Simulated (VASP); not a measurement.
# Ir (P6_3/mmc) in VASP: further runs

Runs on Ir. Level: PBE. Tasks: single point.

Program: VASP 6.6.1. These are calculated values, not measurements. Logs are shortened: lines on timing, memory, paths and dates and some standing lists are left out, and cuts for length are marked.

## 1. The cell of the first run

Symmetry: P6_3/mmc, No. 194, hexagonal system. The conventional cell has a = 2.829 Å, b = 2.829 Å, c = 4.221 Å, α = 90.00°, β = 90.00°, γ = 120.00°. Ir (site symmetry -6m2) has 12 Ir at 2.67 to 2.83 Å within 3.5 Å.

This isn't the form of Ir at room conditions, which is fcc.

## 2. Single point, PBE

The input, INCAR:

```
SYSTEM = Ir
PREC = Accurate
ENCUT = 520
EDIFF = 1E-6
ISMEAR = 0
SIGMA = 0.15
LREAL = .False.
LASPH = .True.
NELM = 60
ALGO = Fast
ISIF = 2
LWAVE = .False.
LCHARG = .True.
GGA = PE
LELF = .True.
LVHAR = .True.
NBANDS = 16
```

The input, KPOINTS:

```
regular mesh
0
Gamma
  24 24 12
  0 0 0
```

The input, POSCAR:

```
Ir
1.0
    2.8289219662      0.0000000000      0.0000000000
   -1.4144609831      2.4499182881      0.0000000000
    0.0000000000      0.0000000000      4.2210096285
Ir
2
Direct
    0.6666666667      0.3333333333      0.7500000000
    0.3333333333      0.6666666667      0.2500000000
```

Potentials or basis: VASP PAW PBE potentials, release 64 (Ir).

Command:

```console
$ cat potpaw_PBE.64/Ir/POTCAR > POTCAR
$ mpirun -np 1 vasp_std > vasp.out
```

OUTCAR:

```text
SYSTEM = Ir
   PREC = Accurate
   ENCUT = 520
   EDIFF = 1E-6
   ISMEAR = 0
   LREAL = .False.
   LASPH = .True.
   NELM = 60
   ISIF = 2
   GGA = PE

 ion  position               nearest neighbor table
   1  0.667  0.333  0.750-   2 2.67   2 2.67   2 2.67   2 2.67   2 2.67   2 2.67
   2  0.333  0.667  0.250-   1 2.67   1 2.67   1 2.67   1 2.67   1 2.67   1 2.67

  LATTYP: Found a hexagonal cell.
 ALAT       =     2.8289219662
 C/A-ratio  =     1.4920912202

  Lattice vectors:

 A1 = (   2.8289219662,   0.0000000000,   0.0000000000)
 A2 = (  -1.4144609831,   2.4499182881,   0.0000000000)
 A3 = (   0.0000000000,   0.0000000000,   4.2210096285)

Analysis of symmetry for initial positions (statically):
=====================================================================
 Subroutine PRICEL returns:
 Original cell was already a primitive cell.

 Routine SETGRP: Setting up the symmetry group for a
 hexagonal supercell.

 Subroutine GETGRP returns: Found 24 space group operations
 (whereof 12 operations were pure point group operations)
 out of a pool of 24 trial point group operations.

The static configuration has the point symmetry D_3d.
 The point group associated with its full space group is D_6h.

Analysis of symmetry for dynamics (positions and initial velocities):
=====================================================================
 Subroutine PRICEL returns:
 Original cell was already a primitive cell.

 Routine SETGRP: Setting up the symmetry group for a
 hexagonal supercell.

 Subroutine GETGRP returns: Found 24 space group operations
 (whereof 12 operations were pure point group operations)
 out of a pool of 24 trial point group operations.

The dynamic configuration has the point symmetry D_3d.
 The point group associated with its full space group is D_6h.

 Subroutine INISYM returns: Found 24 space group operations
 (whereof 12 operations are pure point group operations),
 and found     1 'primitive' translations

----------------------------------------------------------------------------------------

                                     Primitive cell

  volume of cell :      29.2542

  direct lattice vectors                    reciprocal lattice vectors
     2.828921966  0.000000000  0.000000000     0.353491546  0.204088439  0.000000000
    -1.414460983  2.449918288  0.000000000     0.000000000  0.408176879  0.000000000
     0.000000000  0.000000000  4.221009629     0.000000000  0.000000000  0.236910144

  length of vectors
     2.828921966  2.828921966  4.221009629     0.408176879  0.408176879  0.236910144

  position of ions in fractional coordinates (direct lattice)
     0.666666667  0.333333333  0.750000000
     0.333333333  0.666666667  0.250000000

  ion indices of the primitive-cell ions
   primitive index   ion index
                 1           1
                 2           2

----------------------------------------------------------------------------------------

 KPOINTS: regular mesh

Automatic generation of k-mesh.
 Grid dimensions read from file:
 generate k-points for:   24   24   12

 Generating k-lattice:

  Cartesian coordinates                     Fractional coordinates (reciprocal lattice)
     0.014728814  0.008503685  0.000000000     0.041666667 -0.000000000  0.000000000
     0.000000000  0.017007370  0.000000000     0.000000000  0.041666667  0.000000000
     0.000000000  0.000000000  0.019742512     0.000000000  0.000000000  0.083333333

  Length of vectors
     0.017007370  0.017007370  0.019742512

  Shift w.r.t. Gamma in fractional coordinates (k-lattice)
     0.000000000  0.000000000  0.000000000

 Subroutine IBZKPT returns following result:
 ===========================================

 Found    427 irreducible k-points:

 Following reciprocal coordinates:
            Coordinates               Weight
  0.000000  0.000000  0.000000      1.000000
  0.041667  0.000000  0.000000      6.000000
  0.083333  0.000000  0.000000      6.000000
  0.125000  0.000000  0.000000      6.000000
  0.166667  0.000000  0.000000      6.000000
  0.208333 -0.000000  0.000000      6.000000
[... 16 lines left out ...]
  0.416667  0.041667  0.000000     12.000000
  0.458333  0.041667  0.000000     12.000000
 [... further k-points ...]
   k-points           NKPTS =    427   k-points in BZ     NKDIM =    427   number of bands    NBANDS=     16
   number of dos      NEDOS =    301   number of ions     NIONS =      2
   total plane-waves  NPLWV =  18432
   dimension x,y,z NGX =    24 NGY =   24 NGZ =   32
   dimension x,y,z NGXF=    48 NGYF=   48 NGZF=   64
   ions per type =               2
   NGX,Y,Z   is equivalent  to a cutoff of  14.10, 14.10, 12.60 a.u.
   NGXF,Y,Z  is equivalent  to a cutoff of  28.21, 28.21, 25.21 a.u.
 SYSTEM =  Ir
   PREC   = accura    normal or accurate (medium, high low for compatibility)
   ISTART =      0    job   : 0-new  1-cont  2-samecut
   ICHARG =      2    charge: 1-file 2-atom 10-const
   ISPIN  =      1    spin polarized calculation?
   LNONCOLLINEAR =      F non collinear calculations
   LSORBIT =      F    spin-orbit coupling
   LASPH  =      T    aspherical Exc in radial PAW
   ENCUT  =  520.0 eV  38.22 Ry    6.18 a.u.   5.26  5.26  7.85*2*pi/ulx,y,z
   NELM   =     60;   NELMIN=  2; NELMDL= -5     # of ELM steps
   EDIFF  = 0.1E-05   stopping-criterion for ELM
   LREAL  =      F    real-space projection
   EDIFFG = 0.1E-04   stopping-criterion for IOM
   NSW    =      0    number of steps for IOM
   IBRION =     -1    ionic relax: 0-MD 1-quasi-New 2-CG
   NFREE  =      0    steps in history (QN), initial steepest desc. (CG)
   ISIF   =      2    stress and relaxation
   ISYM   =      2    0-nonsym 1-usesym 2-fastsym
   POTIM  = 0.5000    time-step for ionic-motion
   TEBEG  =    0.0;   TEEND  =   0.0 temperature during run
   PSTRESS=    0.0 pullay stress
   NELECT =      18.0000    total number of electrons
   NUPDOWN=      -1.0000    fix difference up-down
   EMIN   =  10.00;   EMAX   =-10.00  energy-range for DOS
   EFERMI =   0.00;   METHOD = LEGACY
   ISMEAR =     0;   SIGMA  =   0.15  broadening in eV -4-tet -1-fermi 0-gaus
   EFERMI_NEDOS =   21; number of points for ismear=-14 and -15
   IALGO  =     68    algorithm
   IMIX   =      4    mixing-type and parameters
     AMIX     =   0.40;   BMIX     =  1.00
     AMIX_MAG =   1.60;   BMIX_MAG =  1.00
  volume/ion in A,a.u.               =      14.63        98.71
  Fermi-wavevector in a.u.,A,eV,Ry     =   1.392417  2.631287 26.379323  1.938826
  Thomas-Fermi vector in A             =   2.516162
   LORBIT       =      0    0 simple, 1 ext, 2 COOP (PROOUT), +10 PAW based schemes
   GGA     = PE    functional components
   LHFCALC =     F    Hartree Fock is set to
   AEXX    =    0.0000 exact exchange contribution
   IVDW    =     0    specifies the selected vdW correction
   LEPSILON=     F    determine dielectric tensor
   LRPA    =     F    only Hartree local field effects (RPA)
 non-spin polarized calculation
 RMM-DIIS sequential band-by-band and
 Gauss-broadening in eV      SIGMA  =   0.15
  energy-cutoff  :      520.00
  volume of cell :       29.25
 maximum number of plane-waves:       805
 NGX is ok and might be reduce to    24

 number of electron      18.0000001 magnetization

 Free energy of the ion-electron system (eV)
  ---------------------------------------------------
  ext. energy  EPLUGINS =         0.00000000
  ---------------------------------------------------
  free energy    TOTEN  =       -17.42897467 eV

  energy without entropy =      -17.39550871  energy(sigma->0) =      -17.41224169

 E-fermi :  10.0078     XC(G=0): -13.7807

 val. band max:       10.0077860895   @ k =   0.2917   0.2917   0.4167
 cond. band min:      10.0081050952   @ k =   0.3750   0.1250   0.0833
 fundamental gap:      0.0003190057
 Fermi energy:        10.0077999999

 k-point     1 :       0.0000    0.0000    0.0000
  band No.  band energies     occupation
      1      -0.9246      2.00000
      2       2.2395      2.00000
      3       6.2329      2.00000
      4       6.2329      2.00000
      5       7.0000      2.00000
      6       7.0111      2.00000
[... 8 lines left out ...]
     15      27.5630      0.00000
     16      27.7861      0.00000

 k-point     2 :       0.0417    0.0000    0.0000
  band No.  band energies     occupation
      1      -0.8630      2.00000
      2       2.2885      2.00000
      3       6.1233      2.00000
      4       6.2828      2.00000
      5       6.9613      2.00000
      6       6.9711      2.00000
[... 8 lines left out ...]
     15      27.6238      0.00000
     16      27.8577      0.00000

 k-point     3 :       0.0833    0.0000    0.0000
  band No.  band energies     occupation
      1      -0.6804      2.00000
      2       2.4303      2.00000
      3       5.8818      2.00000
      4       6.4315      2.00000
      5       6.7955      2.00000
      6       6.8588      2.00000
[... 8 lines left out ...]
     15      27.7921      0.00000
     16      27.9440      0.00000

 k-point     4 :       0.1250    0.0000    0.0000
  band No.  band energies     occupation
      1      -0.3842      2.00000
      2       2.6468      2.00000
      3       5.6023      2.00000
      4       6.4792      2.00000
      5       6.6750      2.00000
      6       6.6927      2.00000
[... 8 lines left out ...]
     15      27.3342      0.00000
     16      27.9911      0.00000

 k-point     5 :       0.1667    0.0000    0.0000
  band No.  band energies     occupation
      1       0.0124      2.00000
      2       2.9018      2.00000
      3       5.3397      2.00000
      4       6.0227      2.00000
      5       6.4946      2.00000
      6       6.7121      2.00000
[... 8 lines left out ...]
     15      26.8537      0.00000
     16      26.9025      0.00000

 k-point     6 :       0.2083   -0.0000    0.0000
  band No.  band energies     occupation
      1       0.4880      2.00000
      2       3.1320      2.00000
      3       5.1504      2.00000
      4       5.5047      2.00000
      5       6.2842      2.00000
      6       6.6282      2.00000
[... 8 lines left out ...]
     15      25.7786      0.00000
     16      26.9260      0.00000

 k-point     7 :       0.2500    0.0000    0.0000
  band No.  band energies     occupation
      1       1.0107      2.00000
      2       3.2560      2.00000
      3       4.9968      2.00000
      4       5.0948      2.00000
      5       6.0770      2.00000
      6       6.6241      2.00000
[... 8 lines left out ...]
     15      24.6601      0.00000
     16      26.1556      0.00000

 k-point     8 :       0.2917    0.0000    0.0000
  band No.  band energies     occupation
      1       1.5343      2.00000
      2       3.2388      2.00000
      3       4.5381      2.00000
      4       5.1892      2.00000
      5       5.8853      2.00000
      6       6.7335      2.00000
[... 8 lines left out ...]
     15      23.5766      0.00000
     16      25.4828      0.00000

 k-point     9 :       0.3333    0.0000    0.0000
  band No.  band energies     occupation
      1       2.0008      2.00000
      2       3.1298      2.00000
      3       4.1479      2.00000
      4       5.3949      2.00000
      5       5.7179      2.00000
      6       6.9461      2.00000
[... 8 lines left out ...]
     15      22.5631      0.00000
     16      24.9211      0.00000
[... 172 lines left out ...]
 k-point    19 :       0.2500    0.0417    0.0000
  band No.  band energies     occupation
      1       1.3167      2.00000
      2       3.3036      2.00000
      3       4.7388      2.00000
      4       5.0642      2.00000
      5       5.9564      2.00000
      6       6.6618      2.00000
[... 8 lines left out ...]
     15      23.8157      0.00000
     16      25.8265      0.00000

 k-point    20 :       0.2917    0.0417    0.0000
  band No.  band energies     occupation
      1       1.8199      2.00000
      2       3.2319      2.00000
      3       4.3170      2.00000
      4       5.2172      2.00000
      5       5.7848      2.00000
      6       6.8273      2.00000
[... 8 lines left out ...]
     15      22.7817      0.00000
     16      25.2179      0.00000

 k-point    21 :       0.3333    0.0417    0.0000
  band No.  band energies     occupation
      1       2.2378      2.00000
      2       3.1027      2.00000
      3       3.9687      2.00000
      4       5.4655      2.00000
      5       5.6399      2.00000
      6       7.0704      2.00000
[... 8 lines left out ...]
     15      21.8188      0.00000
     16      24.7213      0.00000

 k-point    22 :       0.3750    0.0417    0.0000
  band No.  band energies     occupation
      1       2.5312      2.00000
      2       2.9736      2.00000
      3       3.7021      2.00000
      4       5.5271      2.00000
      5       5.7727      2.00000
      6       7.0463      2.00000
[... 8 lines left out ...]
     15      20.9828      0.00000
     16      23.7570      0.00000

 k-point    23 :       0.4167    0.0417    0.0000
  band No.  band energies     occupation
      1       2.7014      2.00000
      2       2.8758      2.00000
      3       3.5220      2.00000
      4       5.4500      2.00000
      5       6.0696      2.00000
      6       7.0007      2.00000
[... 8 lines left out ...]
     15      20.5306      0.00000
     16      22.5325      0.00000

 k-point    24 :       0.4583    0.0417    0.0000
  band No.  band energies     occupation
      1       2.7738      2.00000
      2       2.8257      2.00000
      3       3.4313      2.00000
      4       5.4109      2.00000
      5       6.2559      2.00000
      6       6.9776      2.00000
[... 8 lines left out ...]
     15      20.9280      0.00000
     16      21.7910      0.00000

 [... further k-points ...]

------------------------ aborting loop because EDIFF is reached ----------------------------------------

  FORCE on cell =-STRESS in cart. coord.  units (eV):
  Direction    XX          YY          ZZ          XY          YZ          ZX
  --------------------------------------------------------------------------------------
  -------------------------------------------------------------------------------------
  Total       -1.0927942     -1.0927942      3.4326862     -0.0000000      0.0000000      0.0000000
  in kB      -59.8494372    -59.8494372    187.9991031     -0.0000000      0.0000000      0.0000000
  external PRESSURE =      22.7667429 kB  Pullay stress =       0.0000000 kB

 VOLUME and BASIS-vectors are now :
 -----------------------------------------------------------------------------
  energy-cutoff  :      520.00
  volume of cell :       29.25
      direct lattice vectors                 reciprocal lattice vectors
     2.828921966  0.000000000  0.000000000     0.353491546  0.204088439  0.000000000
    -1.414460983  2.449918288  0.000000000     0.000000000  0.408176879  0.000000000
     0.000000000  0.000000000  4.221009629     0.000000000  0.000000000  0.236910144

 POSITION                                       TOTAL-FORCE (eV/Angst)
 -----------------------------------------------------------------------------------
      1.41446      0.81664      3.16576        -0.000000      0.000000      0.000000
     -0.00000      1.63328      1.05525         0.000000     -0.000000      0.000000
 -----------------------------------------------------------------------------------
    total drift:                               -0.000000      0.000000     -0.000000

  FREE ENERGIE OF THE ION-ELECTRON SYSTEM (eV)
  ---------------------------------------------------
  free  energy   TOTEN  =       -17.4289746660 eV

  energy  without entropy=      -17.3955087076  energy(sigma->0) =      -17.41224169
```

It took 2 min on 1 thread of Intel Xeon 6975P-C (Granite Rapids), shared host; peak memory 0.29 GiB.

What came out:

```
Free energy            : -17.4290 eV
Pressure               : 2.3 GPa
Band gap on the k mesh : zero (bands 9 and 10 overlap by 2.83 eV)
```

Levels at points of the mesh, in eV from the Fermi level:
| k point | band 6 | band 7 | band 8 | band 9 | band 10 | band 11 | band 12 | band 13 |
| --- | --- | --- | --- | --- | --- | --- | --- | --- |
| (0.00, 0.00, 0.00) | -3.00 | -3.00 | -2.95 | -2.95 | 0.09 | 0.19 | 0.19 | 7.87 |
| (0.50, 0.00, 0.00) | -3.01 | -2.38 | 0.08 | 0.69 | 1.24 | 2.49 | 3.74 | 8.46 |
| (0.00, 0.00, 0.50) | -4.14 | -3.91 | -3.91 | -0.42 | -0.42 | -0.42 | -0.42 | 13.51 |
| (0.50, 0.00, 0.50) | -2.44 | -1.02 | -1.02 | 0.47 | 0.47 | 1.82 | 1.82 | 7.18 |

Caveat: the stress differs along the axes, from -6 to 19 GPa; spin-orbit coupling is left out, which moves the levels of the heavy elements.

(Continued in part 2 of 2.)
